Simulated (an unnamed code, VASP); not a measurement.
## FeTePb2F6 in VASP and in the unnamed code

INCAR

```
PREC = Accurate
ENCUT = 600
EDIFF = 1E-6
ISMEAR = -1
SIGMA = 0.1
LREAL = False
LASPH = True
NELM = 120
ALGO = Normal
ISIF = 2
LWAVE = False
LCHARG = True
GGA = PE
LELF = True
LVHAR = True
NBANDS = 53
GGA_COMPAT = False
```

KPOINTS

```
regular mesh
0
Gamma
  7 7 7
```

The input POSCAR:

```
FeTePb2F6
1.0
    0.0000000000      4.1187650000      4.1187650000
    4.1187650000      0.0000000000      4.1187650000
    4.1187650000      4.1187650000      0.0000000000
F Pb Te Fe
6 2 1 1
Direct
    0.7392000000      0.2608000000      0.2608000000
    0.2608000000      0.7392000000      0.2608000000
    0.2608000000      0.7392000000      0.7392000000
    0.7392000000      0.2608000000      0.7392000000
    0.2608000000      0.2608000000      0.7392000000
    0.7392000000      0.7392000000      0.2608000000
    0.2500000000      0.2500000000      0.2500000000
    0.7500000000      0.7500000000      0.7500000000
    0.5000000000      0.5000000000      0.5000000000
    0.0000000000      0.0000000000      0.0000000000
```

Input for the unnamed code:

```yaml
crystal:
  lattice:
    - [0.0, 4.118765, 4.118765]
    - [4.118765, 0.0, 4.118765]
    - [4.118765, 4.118765, 0.0]
  atoms:
    - { symbol: F, position: [0.7392, 0.2608, 0.2608] }
    - { symbol: F, position: [0.2608, 0.7392, 0.2608] }
    - { symbol: F, position: [0.2608, 0.7392, 0.7392] }
    - { symbol: F, position: [0.7392, 0.2608, 0.7392] }
    - { symbol: F, position: [0.2608, 0.2608, 0.7392] }
    - { symbol: F, position: [0.7392, 0.7392, 0.2608] }
    - { symbol: Pb, position: [0.25, 0.25, 0.25] }
    - { symbol: Pb, position: [0.75, 0.75, 0.75] }
    - { symbol: Te, position: [0.5, 0.5, 0.5] }
    - { symbol: Fe, position: [0.0, 0.0, 0.0] }
  symmetry: { tolerance: 0.0003 }
kpoints:
  mp_grid: { grid: [7, 7, 7], shift: [0, 0, 0] }
  band_path:
    path:
      - [0.0, 0.0, 0.0]
      - [0.5, 0.0, 0.5]
      - [0.625, 0.25, 0.625]
      - [0.375, 0.375, 0.75]
      - [0.0, 0.0, 0.0]
      - [0.5, 0.5, 0.5]
      - [0.5, 0.25, 0.75]
      - [0.5, 0.0, 0.5]
    npoints: 8
magnetization:
  spin_polarized: false
scf:
  occupations: { method: fermi_dirac }
  lower_state_search: "off"
  max_iter: 200
hamiltonian:
  pseudopotentials: { kind: paw }
  xc: pbe
basis:
  ecutwfc: 420
  fft_grid_basis: typed
output:
  forces: true
  stress: true
  eigenvalues: true
  bader: true
  populations: true
  elf: true
  write_potential: true
  volumetric_format: npy
  dos:
    e_range: [-12, 8]
    de: 0.05
    projected: { site_lists: { F: [F], Fe: [Fe], Pb: [Pb], Te: [Te] } }
checkpoint:
  read: saved_state
```

Alike in both runs: task single point; functional PBE; k mesh 7 × 7 × 7; no spin polarisation.

|  | VASP | unnamed code |
| --- | --- | --- |
| version | VASP 6.6.1 | unnamed code |
| potentials or method | VASP PAW PBE potentials, release 64 (F, Pb_d, Te, Fe) | PAW plane waves |
| plane-wave cutoff (eV) | 600 | 420 |
| occupations | fermi-dirac, width 0.1 eV | fermi-dirac |
| valence electrons in the cell | 84 | 102 |

The unnamed code gave:

- pressure (GPa): 29.0
- rms of the force components (eV/Å): 1.577

**Question.** What did VASP give for the same quantities?

**Answer.** Pressure (GPa): 28.3; rms of the force components (eV/Å): 1.568.

Atom by atom the forces differ by 0.010 eV/Å (rms over components). Both programs put the cell under a high pressure, so it lies far from rest at this level. VASP's potentials hold 84 valence electrons a cell and the unnamed code's 102, so a difference there can come from the potentials and not from the codes.

Neither program's run includes spin-orbit coupling.
